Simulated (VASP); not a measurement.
# GeSe (Pnma) in VASP: single point with PBEsol

Aim: the single point of GeSe with PBEsol.

Program: VASP 6.6.1. These are calculated values, not measurements. Logs are shortened: lines on timing, memory, paths and dates and some standing lists are left out, and cuts for length are marked.

### 1 The cell of the first run

The structure is orthorhombic, space group Pnma (No. 62). Conventional cell: a = 10.790 Å, b = 3.820 Å, c = 4.380 Å, α = 90.00°, β = 90.00°, γ = 90.00°. Within 3.4 Å of Ge (site symmetry m) lie 6 Se at 2.54 to 3.38 Å and 2 Ge at 3.37 Å. Se (site symmetry m) has 6 Ge at 2.54 to 3.38 Å within 3.4 Å.

### 2 Single point, PBEsol

Contents of INCAR:

```
ALGO = Normal
EDIFF = 1E-6
ENCUT = 500
GGA = PS
GGA_COMPAT = F
ISIF = 2
ISMEAR = 0
LASPH = T
LCHARG = T
LELF = T
LREAL = F
LVHAR = T
LWAVE = F
NBANDS = 50
NELM = 120
PREC = Accurate
SIGMA = 0.01
```

Contents of KPOINTS:

```
k-points
0
Gamma
  2 6 6
```

Contents of POSCAR:

```
GeSe
1.0
   10.7900000000      0.0000000000      0.0000000000
    0.0000000000      3.8200000000      0.0000000000
    0.0000000000      0.0000000000      4.3800000000
Ge Se
4 4
Direct
    0.1210000000      0.7500000000      0.8940000000
    0.3790000000      0.2500000000      0.3940000000
    0.6210000000      0.7500000000      0.6060000000
    0.8790000000      0.2500000000      0.1060000000
    0.8520000000      0.7500000000      0.4970000000
    0.1480000000      0.2500000000      0.5030000000
    0.3520000000      0.7500000000      0.0030000000
    0.6480000000      0.2500000000      0.9970000000
```

Potentials or basis: VASP PAW PBE potentials, release 64 (Ge_d, Se).

The run is started by

```sh
cat potpaw_PBE.64/Ge_d/POTCAR potpaw_PBE.64/Se/POTCAR > POTCAR
mpirun -np 1 vasp_std > vasp.out
```

OUTCAR:

```text
EDIFF = 1E-6
   ENCUT = 500
   GGA = PS
   ISIF = 2
   ISMEAR = 0
   LASPH = T
   LREAL = F
   NELM = 120
   PREC = Accurate

 ion  position               nearest neighbor table
   1  0.121  0.750  0.894-   7 2.54   6 2.58   6 2.58
   2  0.379  0.250  0.394-   6 2.54   7 2.58   7 2.58
   3  0.621  0.750  0.606-   5 2.54   8 2.58   8 2.58
   4  0.879  0.250  0.106-   8 2.54   5 2.58   5 2.58
   5  0.852  0.750  0.497-   3 2.54   4 2.58   4 2.58
   6  0.148  0.250  0.503-   2 2.54   1 2.58   1 2.58
   7  0.352  0.750  0.003-   1 2.54   2 2.58   2 2.58
   8  0.648  0.250  0.997-   4 2.54   3 2.58   3 2.58

  LATTYP: Found a simple orthorhombic cell.
 ALAT       =     3.8200000000
 B/A-ratio  =     1.1465968586
 C/A-ratio  =     2.8246073298

  Lattice vectors:

 A1 = (   0.0000000000,   3.8200000000,   0.0000000000)
 A2 = (   0.0000000000,   0.0000000000,   4.3800000000)
 A3 = (  10.7900000000,   0.0000000000,   0.0000000000)

Analysis of symmetry for initial positions (statically):
=====================================================================
 Subroutine PRICEL returns:
 Original cell was already a primitive cell.

 Routine SETGRP: Setting up the symmetry group for a
 simple orthorhombic supercell.

 Subroutine GETGRP returns: Found  8 space group operations
 (whereof  2 operations were pure point group operations)
 out of a pool of  8 trial point group operations.

The static configuration has the point symmetry S_2 .
 The point group associated with its full space group is D_2h.

Analysis of symmetry for dynamics (positions and initial velocities):
=====================================================================
 Subroutine PRICEL returns:
 Original cell was already a primitive cell.

 Routine SETGRP: Setting up the symmetry group for a
 simple orthorhombic supercell.

 Subroutine GETGRP returns: Found  8 space group operations
 (whereof  2 operations were pure point group operations)
 out of a pool of  8 trial point group operations.

The dynamic configuration has the point symmetry S_2 .
 The point group associated with its full space group is D_2h.

 Subroutine INISYM returns: Found  8 space group operations
 (whereof  2 operations are pure point group operations),
 and found     1 'primitive' translations

----------------------------------------------------------------------------------------

                                     Primitive cell

  volume of cell :     180.5340

  direct lattice vectors                    reciprocal lattice vectors
    10.790000000  0.000000000  0.000000000     0.092678406  0.000000000  0.000000000
     0.000000000  3.820000000  0.000000000     0.000000000  0.261780105  0.000000000
     0.000000000  0.000000000  4.380000000     0.000000000  0.000000000  0.228310502

  length of vectors
    10.790000000  3.820000000  4.380000000     0.092678406  0.261780105  0.228310502

  position of ions in fractional coordinates (direct lattice)
     0.121000000  0.750000000  0.894000000
     0.379000000  0.250000000  0.394000000
     0.621000000  0.750000000  0.606000000
     0.879000000  0.250000000  0.106000000
     0.852000000  0.750000000  0.497000000
     0.148000000  0.250000000  0.503000000
     0.352000000  0.750000000  0.003000000
     0.648000000  0.250000000  0.997000000

  ion indices of the primitive-cell ions
   primitive index   ion index
                 1           1
                 2           2
                 3           3
                 4           4
                 5           5
                 6           6
                 7           7
                 8           8

----------------------------------------------------------------------------------------

 KPOINTS: k-points

Automatic generation of k-mesh.
 Grid dimensions read from file:
 generate k-points for:    2    6    6

 Generating k-lattice:

  Cartesian coordinates                     Fractional coordinates (reciprocal lattice)
     0.046339203  0.000000000  0.000000000     0.500000000  0.000000000  0.000000000
     0.000000000  0.043630017  0.000000000     0.000000000  0.166666667  0.000000000
     0.000000000  0.000000000  0.038051750     0.000000000  0.000000000  0.166666667

  Length of vectors
     0.046339203  0.043630017  0.038051750

  Shift w.r.t. Gamma in fractional coordinates (k-lattice)
     0.000000000  0.000000000  0.000000000

 Subroutine IBZKPT returns following result:
 ===========================================

 Found     32 irreducible k-points:

 Following reciprocal coordinates:
            Coordinates               Weight
  0.000000  0.000000  0.000000      1.000000
  0.500000  0.000000  0.000000      1.000000
  0.000000  0.166667  0.000000      2.000000
  0.500000  0.166667  0.000000      2.000000
  0.000000  0.333333  0.000000      2.000000
  0.500000  0.333333  0.000000      2.000000
[... 16 lines left out ...]
  0.000000  0.500000  0.333333      2.000000
  0.500000  0.500000  0.333333      2.000000
 [... further k-points ...]
   k-points           NKPTS =     32   k-points in BZ     NKDIM =     32   number of bands    NBANDS=     50
   number of dos      NEDOS =    301   number of ions     NIONS =      8
   total plane-waves  NPLWV =  71680
   dimension x,y,z NGX =    80 NGY =   28 NGZ =   32
   dimension x,y,z NGXF=   160 NGYF=   56 NGZF=   64
   ions per type =               4   4
   NGX,Y,Z   is equivalent  to a cutoff of  12.33, 12.19, 12.15 a.u.
   NGXF,Y,Z  is equivalent  to a cutoff of  24.65, 24.37, 24.29 a.u.
 SYSTEM =  unknown system
   PREC   = accura    normal or accurate (medium, high low for compatibility)
   ISTART =      0    job   : 0-new  1-cont  2-samecut
   ICHARG =      2    charge: 1-file 2-atom 10-const
   ISPIN  =      1    spin polarized calculation?
   LNONCOLLINEAR =      F non collinear calculations
   LSORBIT =      F    spin-orbit coupling
   LASPH  =      T    aspherical Exc in radial PAW
   ENCUT  =  500.0 eV  36.75 Ry    6.06 a.u.  19.67  6.96  7.99*2*pi/ulx,y,z
   NELM   =    120;   NELMIN=  2; NELMDL= -5     # of ELM steps
   EDIFF  = 0.1E-05   stopping-criterion for ELM
   LREAL  =      F    real-space projection
   EDIFFG = 0.1E-04   stopping-criterion for IOM
   NSW    =      0    number of steps for IOM
   IBRION =     -1    ionic relax: 0-MD 1-quasi-New 2-CG
   NFREE  =      0    steps in history (QN), initial steepest desc. (CG)
   ISIF   =      2    stress and relaxation
   ISYM   =      2    0-nonsym 1-usesym 2-fastsym
   POTIM  = 0.5000    time-step for ionic-motion
   TEBEG  =    0.0;   TEEND  =   0.0 temperature during run
   PSTRESS=    0.0 pullay stress
   NELECT =      80.0000    total number of electrons
   NUPDOWN=      -1.0000    fix difference up-down
   EMIN   =  10.00;   EMAX   =-10.00  energy-range for DOS
   EFERMI =   0.00;   METHOD = LEGACY
   ISMEAR =     0;   SIGMA  =   0.01  broadening in eV -4-tet -1-fermi 0-gaus
   EFERMI_NEDOS =   21; number of points for ismear=-14 and -15
   IALGO  =     38    algorithm
   IMIX   =      4    mixing-type and parameters
     AMIX     =   0.40;   BMIX     =  1.00
     AMIX_MAG =   1.60;   BMIX_MAG =  1.00
  volume/ion in A,a.u.               =      22.57       152.29
  Fermi-wavevector in a.u.,A,eV,Ry     =   1.248107  2.358580 21.194766  1.557771
  Thomas-Fermi vector in A             =   2.382209
   LORBIT       =      0    0 simple, 1 ext, 2 COOP (PROOUT), +10 PAW based schemes
   GGA     = PS    functional components
   LHFCALC =     F    Hartree Fock is set to
   AEXX    =    0.0000 exact exchange contribution
   IVDW    =     0    specifies the selected vdW correction
   LEPSILON=     F    determine dielectric tensor
   LRPA    =     F    only Hartree local field effects (RPA)
 non-spin polarized calculation
 Gauss-broadening in eV      SIGMA  =   0.01
  energy-cutoff  :      500.00
  volume of cell :      180.53
 maximum number of plane-waves:      4628
 NGX is ok and might be reduce to    80

 number of electron      80.0000030 magnetization

 Free energy of the ion-electron system (eV)
  ---------------------------------------------------
  ext. energy  EPLUGINS =         0.00000000
  ---------------------------------------------------
  free energy    TOTEN  =       -36.92955859 eV

  energy without entropy =      -36.92955859  energy(sigma->0) =      -36.92955859

 E-fermi :   4.4846     XC(G=0): -10.1919

 val. band max:        4.4280213020   @ k =   0.0000   0.0000   0.3333
 cond. band min:       4.9972302610   @ k =   0.0000   0.0000   0.0000
 fundamental gap:      0.5692089590
 Fermi energy:         4.4845617928

 k-point     1 :       0.0000    0.0000    0.0000
  band No.  band energies     occupation
      1     -20.0809      2.00000
      2     -20.0780      2.00000
      3     -20.0770      2.00000
      4     -20.0758      2.00000
      5     -20.0754      2.00000
      6     -20.0751      2.00000
[... 42 lines left out ...]
     49       9.3217      0.00000
     50       9.7621      0.00000

 k-point     2 :       0.5000    0.0000    0.0000
  band No.  band energies     occupation
      1     -20.0797      2.00000
      2     -20.0797      2.00000
      3     -20.0765      2.00000
      4     -20.0765      2.00000
      5     -20.0748      2.00000
      6     -20.0748      2.00000
[... 42 lines left out ...]
     49       9.6393      0.00000
     50       9.6403      0.00000

 k-point     3 :       0.0000    0.1667    0.0000
  band No.  band energies     occupation
      1     -20.0790      2.00000
      2     -20.0785      2.00000
      3     -20.0782      2.00000
      4     -20.0766      2.00000
      5     -20.0744      2.00000
      6     -20.0743      2.00000
[... 42 lines left out ...]
     49       8.4015      0.00000
     50       9.3615      0.00000

 k-point     4 :       0.5000    0.1667    0.0000
  band No.  band energies     occupation
      1     -20.0789      2.00000
      2     -20.0789      2.00000
      3     -20.0772      2.00000
      4     -20.0772      2.00000
      5     -20.0746      2.00000
      6     -20.0746      2.00000
[... 999 lines left out ...]
 k-point    23 :       0.0000    0.5000    0.3333
  band No.  band energies     occupation
      1     -20.0831      2.00000
      2     -20.0831      2.00000
      3     -20.0822      2.00000
      4     -20.0822      2.00000
      5     -20.0690      2.00000
      6     -20.0690      2.00000
[... 42 lines left out ...]
     49       9.1650      0.00000
     50       9.1650      0.00000

 k-point    24 :       0.5000    0.5000    0.3333
  band No.  band energies     occupation
      1     -20.0827      2.00000
      2     -20.0827      2.00000
      3     -20.0827      2.00000
      4     -20.0827      2.00000
      5     -20.0686      2.00000
      6     -20.0686      2.00000
[... 42 lines left out ...]
     49      10.1820      0.00000
     50      10.1820      0.00000

 [... further k-points ...]
[... 5 lines left out ...]
  --------------------------------------------------------------------------------------
  -------------------------------------------------------------------------------------
  Total        0.8385851      0.0335796     -0.7660193      0.0000000     -0.0000000      0.0000000
  in kB        7.4421569      0.2980073     -6.7981599      0.0000000     -0.0000000      0.0000000
  external PRESSURE =       0.3140015 kB  Pullay stress =       0.0000000 kB

 VOLUME and BASIS-vectors are now :
 -----------------------------------------------------------------------------
  energy-cutoff  :      500.00
  volume of cell :      180.53
      direct lattice vectors                 reciprocal lattice vectors
    10.790000000  0.000000000  0.000000000     0.092678406  0.000000000  0.000000000
     0.000000000  3.820000000  0.000000000     0.000000000  0.261780105  0.000000000
     0.000000000  0.000000000  4.380000000     0.000000000  0.000000000  0.228310502

 POSITION                                       TOTAL-FORCE (eV/Angst)
 -----------------------------------------------------------------------------------
      1.30559      2.86500      3.91572        -0.122023      0.000000     -0.020422
      4.08941      0.95500      1.72572         0.122023      0.000000     -0.020422
      6.70059      2.86500      2.65428        -0.122023     -0.000000      0.020422
      9.48441      0.95500      0.46428         0.122023      0.000000      0.020422
      9.19308      2.86500      2.17686         0.193785      0.000000     -0.021704
      1.59692      0.95500      2.20314        -0.193785      0.000000      0.021704
      3.79808      2.86500      0.01314         0.193785      0.000000      0.021704
      6.99192      0.95500      4.36686        -0.193785      0.000000     -0.021704
 -----------------------------------------------------------------------------------
    total drift:                               -0.000000     -0.000000      0.000000

  FREE ENERGIE OF THE ION-ELECTRON SYSTEM (eV)
  ---------------------------------------------------
  free  energy   TOTEN  =       -36.9295585941 eV

  energy  without entropy=      -36.9295585941  energy(sigma->0) =      -36.92955859
```

Wall time 7.2 min (1 thread of Intel Xeon 8259CL, shared host); peak memory 0.38 GiB.

What came out:

| Property | Result |
| --- | --- |
| Free energy | -36.9296 eV |
| Pressure | 0.0 GPa |
| Largest force | 0.195 eV/Å |
| Band gap on the k mesh | 0.57 eV (least direct gap 0.67 eV) |

Forces on the atoms (eV/Å):
```
Ge  -0.122  0.000 -0.020
Ge   0.122  0.000 -0.020
Ge  -0.122  0.000  0.020
Ge   0.122  0.000  0.020
Se   0.194  0.000 -0.022
Se  -0.194  0.000  0.022
Se   0.194  0.000  0.022
Se  -0.194  0.000 -0.022
```

Caveat: the PAW data sets were made with another functional, which shifts forces and pressure a little. A k mesh can miss the band edges.
